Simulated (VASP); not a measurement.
# CdF2 (R-3m) in VASP: single point with r2SCAN

Aim: the single point of CdF2 with r2SCAN.

Everything below comes from runs of VASP 6.6.1. Logs are shortened: lines on timing, memory, paths and dates and some standing lists are left out, and cuts for length are marked.

## (1) The cell of the first run

Symmetry: R-3m, No. 166, trigonal system. Conventional cell: a = 3.674 Å, b = 3.674 Å, c = 9.847 Å, α = 90.00°, β = 90.00°, γ = 120.00°. Within 3.0 Å of Cd (site symmetry -3m) lie 8 F at 2.28 to 2.43 Å. F (site symmetry 3m) has 4 Cd at 2.28 to 2.43 Å and 6 F at 2.65 to 2.72 Å within 3.0 Å.

## (2) Single point, r2SCAN (epitaxial 111 strain -3.6%)

POSCAR reads:

```
CdF2
1.0
    0.1631095830      2.7611051209      2.7611051209
    2.7611051209      0.1631095830      2.7611051209
    2.7611051209      2.7611051209      0.1631095830
Cd F
1 2
Direct
    0.0000000000      0.0000000000      0.0000000000
    0.2472295944      0.2472295944      0.2472295944
    0.7527704056      0.7527704056      0.7527704056
```

INCAR.step1 reads:

```
ALGO = Normal
EDIFF = 1E-5
ENCUT = 770
GGA = PE
GGA_COMPAT = False
ISMEAR = 0
LASPH = True
LCHARG = False
LREAL = False
LWAVE = True
NBANDS = 24
NELM = 120
PREC = Accurate
SIGMA = 0.01
```

INCAR.step2 reads:

```
ALGO = Normal
EDIFF = 1E-6
ENCUT = 770
GGA_COMPAT = False
ISIF = 2
ISMEAR = 0
ISTART = 1
LASPH = True
LCHARG = False
LMIXTAU = True
LREAL = False
LWAVE = False
METAGGA = R2SCAN
NBANDS = 24
NELM = 120
PREC = Accurate
SIGMA = 0.01
```

KPOINTS reads:

```
k-points
0
Gamma
  8 8 8
```

Potentials or basis: VASP PAW PBE potentials, release 64 (Cd_sv_GW, F).

On the command line:

```console
$ cat potpaw_PBE.64/Cd_sv_GW/POTCAR potpaw_PBE.64/F/POTCAR > POTCAR
$ cp INCAR.step1 INCAR
$ mpirun -np 1 vasp_std > vasp.out
$ cp INCAR.step2 INCAR
$ mpirun -np 1 vasp_std > vasp.out
```

OUTCAR:

```text
EDIFF = 1E-6
   ENCUT = 770
   ISIF = 2
   ISMEAR = 0
   ISTART = 1
   LASPH = True
   LREAL = False
   METAGGA = R2SCAN
   NELM = 120
   PREC = Accurate

 ion  position               nearest neighbor table
   1  0.000  0.000  0.000-   3 2.28   3 2.28   3 2.28   2 2.28   2 2.28   2 2.28
   2  0.247  0.247  0.247-   1 2.28   1 2.28   1 2.28
   3  0.753  0.753  0.753-   1 2.28   1 2.28   1 2.28

  LATTYP: Found a trigonal (rhomboedric) cell.
 ALAT       =     3.9081975018
 COS(alpha) =     0.5581002091

  Lattice vectors:

 A1 = (   0.1631095830,   2.7611051209,   2.7611051209)
 A2 = (   2.7611051209,   0.1631095830,   2.7611051209)
 A3 = (   2.7611051209,   2.7611051209,   0.1631095830)

Analysis of symmetry for initial positions (statically):
=====================================================================
 Subroutine PRICEL returns:
 Original cell was already a primitive cell.

 Routine SETGRP: Setting up the symmetry group for a
 trigonal (rhombohedral) supercell.

 Subroutine GETGRP returns: Found 12 space group operations
 (whereof 12 operations were pure point group operations)
 out of a pool of 12 trial point group operations.

The static configuration has the point symmetry D_3d.

Analysis of symmetry for dynamics (positions and initial velocities):
=====================================================================
 Subroutine PRICEL returns:
 Original cell was already a primitive cell.

 Routine SETGRP: Setting up the symmetry group for a
 trigonal (rhombohedral) supercell.

 Subroutine GETGRP returns: Found 12 space group operations
 (whereof 12 operations were pure point group operations)
 out of a pool of 12 trial point group operations.

The dynamic configuration has the point symmetry D_3d.

 Subroutine INISYM returns: Found 12 space group operations
 (whereof 12 operations are pure point group operations),
 and found     1 'primitive' translations

----------------------------------------------------------------------------------------

                                     Primitive cell

  volume of cell :      38.3735

  direct lattice vectors                    reciprocal lattice vectors
     0.163109583  2.761105121  2.761105121    -0.197977554  0.186934577  0.186934577
[... 82 lines left out ...]
   ISPIN  =      1    spin polarized calculation?
   LNONCOLLINEAR =      F non collinear calculations
   LSORBIT =      F    spin-orbit coupling
   LASPH  =      T    aspherical Exc in radial PAW
   ENCUT  =  770.0 eV  56.59 Ry    7.52 a.u.   8.84  8.84  8.84*2*pi/ulx,y,z
   NELM   =    120;   NELMIN=  2; NELMDL=  0     # of ELM steps
   EDIFF  = 0.1E-05   stopping-criterion for ELM
   LREAL  =      F    real-space projection
   EDIFFG = 0.1E-04   stopping-criterion for IOM
   NSW    =      0    number of steps for IOM
   IBRION =     -1    ionic relax: 0-MD 1-quasi-New 2-CG
   NFREE  =      0    steps in history (QN), initial steepest desc. (CG)
   ISIF   =      2    stress and relaxation
   ISYM   =      2    0-nonsym 1-usesym 2-fastsym
   POTIM  = 0.5000    time-step for ionic-motion
   TEBEG  =    0.0;   TEEND  =   0.0 temperature during run
   PSTRESS=    0.0 pullay stress
   NELECT =      34.0000    total number of electrons
   NUPDOWN=      -1.0000    fix difference up-down
   EMIN   =  10.00;   EMAX   =-10.00  energy-range for DOS
   EFERMI =   0.00;   METHOD = LEGACY
   ISMEAR =     0;   SIGMA  =   0.01  broadening in eV -4-tet -1-fermi 0-gaus
   EFERMI_NEDOS =   21; number of points for ismear=-14 and -15
   IALGO  =     38    algorithm
   IMIX   =      4    mixing-type and parameters
     AMIX     =   0.40;   BMIX     =  1.00
     AMIX_MAG =   1.60;   BMIX_MAG =  1.00
  volume/ion in A,a.u.               =      12.79        86.32
  Fermi-wavevector in a.u.,A,eV,Ry     =   1.572379  2.971365 33.638714  2.472376
  Thomas-Fermi vector in A             =   2.673822
   LORBIT       =      0    0 simple, 1 ext, 2 COOP (PROOUT), +10 PAW based schemes
   METAGGA = R2SCAN    functional components
   LHFCALC =     F    Hartree Fock is set to
   AEXX    =    0.0000 exact exchange contribution
   IVDW    =     0    specifies the selected vdW correction
   LEPSILON=     F    determine dielectric tensor
   LRPA    =     F    only Hartree local field effects (RPA)
 non-spin polarized calculation
 Gauss-broadening in eV      SIGMA  =   0.01
  energy-cutoff  :      770.00
  volume of cell :       38.37
 maximum number of plane-waves:      1887
   NGX = 17   NGY = 17   NGZ = 17

 number of electron      34.0000002 magnetization

 Free energy of the ion-electron system (eV)
  ---------------------------------------------------
  ext. energy  EPLUGINS =         0.00000000
  ---------------------------------------------------
  free energy    TOTEN  =       -33.80835274 eV

  energy without entropy =      -33.80835274  energy(sigma->0) =      -33.80835274

 E-fermi :   0.5646     XC(G=0): -11.3197

 val. band max:        0.2532320893   @ k =  -0.2500   0.5000   0.2500
 cond. band min:       4.1224729492   @ k =   0.0000   0.0000   0.0000
 fundamental gap:      3.8692408599
 Fermi energy:         0.5645585455

 k-point     1 :       0.0000    0.0000    0.0000
  band No.  band energies     occupation
      1    -100.6936      2.00000
      2     -60.9061      2.00000
      3     -60.8889      2.00000
      4     -60.8889      2.00000
      5     -21.7891      2.00000
      6     -20.6908      2.00000
[... 637 lines left out ...]
     23      19.9515      0.00000
     24      21.6118      0.00000

 [... further k-points ...]

------------------------ aborting loop because EDIFF is reached ----------------------------------------

  FORCE on cell =-STRESS in cart. coord.  units (eV):
  Direction    XX          YY          ZZ          XY          YZ          ZX
  --------------------------------------------------------------------------------------
  -------------------------------------------------------------------------------------
  Total        0.5641442      0.5641442      0.5641442     -0.3418260     -0.3418260     -0.3418260
  in kB       23.5542352     23.5542352     23.5542352    -14.2719736    -14.2719736    -14.2719736
  external PRESSURE =      23.5542352 kB  Pullay stress =       0.0000000 kB

 VOLUME and BASIS-vectors are now :
 -----------------------------------------------------------------------------
  energy-cutoff  :      770.00
  volume of cell :       38.37
      direct lattice vectors                 reciprocal lattice vectors
     0.163109583  2.761105121  2.761105121    -0.197977554  0.186934577  0.186934577
     2.761105121  0.163109583  2.761105121     0.186934577 -0.197977554  0.186934577
     2.761105121  2.761105121  0.163109583     0.186934577  0.186934577 -0.197977554

 POSITION                                       TOTAL-FORCE (eV/Angst)
 -----------------------------------------------------------------------------------
      0.00000      0.00000      0.00000         0.000000      0.000000     -0.000000
      1.40558      1.40558      1.40558         0.000073      0.000073      0.000073
      4.27974      4.27974      4.27974        -0.000073     -0.000073     -0.000073
 -----------------------------------------------------------------------------------
    total drift:                                0.000000      0.000000     -0.000000

  FREE ENERGIE OF THE ION-ELECTRON SYSTEM (eV)
  ---------------------------------------------------
  free  energy   TOTEN  =       -33.8083527442 eV

  energy  without entropy=      -33.8083527442  energy(sigma->0) =      -33.80835274
```

OUTCAR.step1:

```text
EDIFF = 1E-5
   ENCUT = 770
   GGA = PE
   ISMEAR = 0
[... 874 lines left out ...]
      0.00000      0.00000      0.00000         0.000000     -0.000000     -0.000000
      1.40558      1.40558      1.40558        -0.023423     -0.023423     -0.023423
      4.27974      4.27974      4.27974         0.023423      0.023423      0.023423
 -----------------------------------------------------------------------------------
    total drift:                                0.000000      0.000000     -0.000000

  FREE ENERGIE OF THE ION-ELECTRON SYSTEM (eV)
  ---------------------------------------------------
  free  energy   TOTEN  =       -10.9227469338 eV

  energy  without entropy=      -10.9227469338  energy(sigma->0) =      -10.92274693
```

It took 6.9 min on 1 thread of Intel Xeon Platinum 8259CL at 2.50GHz (Skylake/Cascade Lake), shared host; peak memory 0.3 GiB.

What came out:

* Free energy: -33.8084 eV
* Pressure: 2.4 GPa
* Band gap on the k mesh: 3.87 eV (least direct gap 4.25 eV)

Levels at points of the mesh, in eV from the valence-band top:
| k point | band 13 | band 14 | band 15 | band 16 | band 17 | band 18 | band 19 | band 20 | band 21 | band 22 |
| --- | --- | --- | --- | --- | --- | --- | --- | --- | --- | --- |
| (0.00, 0.00, 0.00) | -1.13 | -0.90 | -0.77 | -0.38 | -0.38 | 3.87 | 12.64 | 14.34 | 14.34 | 18.14 |
| (0.50, 0.00, 0.00) | -2.45 | -1.94 | -1.91 | -0.51 | -0.41 | 8.32 | 9.89 | 15.24 | 16.07 | 18.22 |
| (0.50, 0.50, 0.00) | -3.07 | -2.96 | -0.60 | -0.17 | -0.01 | 9.09 | 10.65 | 12.31 | 14.94 | 16.03 |
| (0.50, 0.50, 0.50) | -2.25 | -1.91 | -1.91 | -0.21 | -0.21 | 7.76 | 9.43 | 16.26 | 16.26 | 19.65 |

Caveat: the cell differs from its parent crystal (epitaxial 111 strain -3.6%); the PAW data sets were made with another functional, which shifts forces and pressure a little.
